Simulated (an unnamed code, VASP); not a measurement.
One calculation of Hf3N4, two programs

```
CELL_PARAMETERS angstrom
-3.43318 3.43318 3.43318
3.43318 -3.43318 3.43318
3.43318 3.43318 -3.43318
ATOMIC_POSITIONS crystal
Hf 0.25000 0.62500 0.37500
Hf 0.37500 0.25000 0.62500
Hf 0.75000 0.87500 0.12500
Hf 0.12500 0.75000 0.87500
Hf 0.62500 0.37500 0.25000
Hf 0.87500 0.12500 0.75000
N 0.12571 0.12571 0.12571
N 0.87429 0.50000 0.00000
N 0.50000 0.00000 0.37429
N 0.00000 0.87429 0.50000
N 0.37429 0.50000 0.00000
N 0.62571 0.62571 0.62571
N 0.00000 0.37429 0.50000
N 0.50000 0.00000 0.87429
```

Alike in both runs: task relaxation of the atoms; functional PBE; k mesh 6 × 6 × 6; occupations gaussian, width 0.02 eV; no spin polarisation.

```csv
,VASP,unnamed code
version,VASP 6.6.1,unnamed code
potentials or method,"VASP PAW PBE potentials, release 64 (Hf_pv, N)","scalar-relativistic, plane waves, PAW"
plane-wave cutoff (eV),520,420
valence electrons in the cell,100,196
```

```csv
,VASP,unnamed code,unnamed code less VASP
"gap on the k mesh at the Fermi level, each at its own relaxed structure (eV)",1.16,1.13,-0.028
```

VASP's potentials hold 100 valence electrons a cell and the unnamed code's 196, so a difference there can come from the potentials and not from the codes. The unnamed code's warnings: stress scf threshold loose.

Spin-orbit coupling is off throughout.

Time and hardware:

- unnamed code: 62 s of wall time on 4 threads of an Intel Xeon at 2.5 GHz (Skylake/Cascade Lake), started by `dft run input.yaml --threads 4 --pin off --max-ram 10240MiB --backend cpu --events-out ev --progress --plain --runs-dir out`.

Each time is that of a single run on a shared host, so it is rough. The unnamed code's time covers its whole relaxation, of 4 steps. The unnamed code was a development build. These times show the scale of the cost.
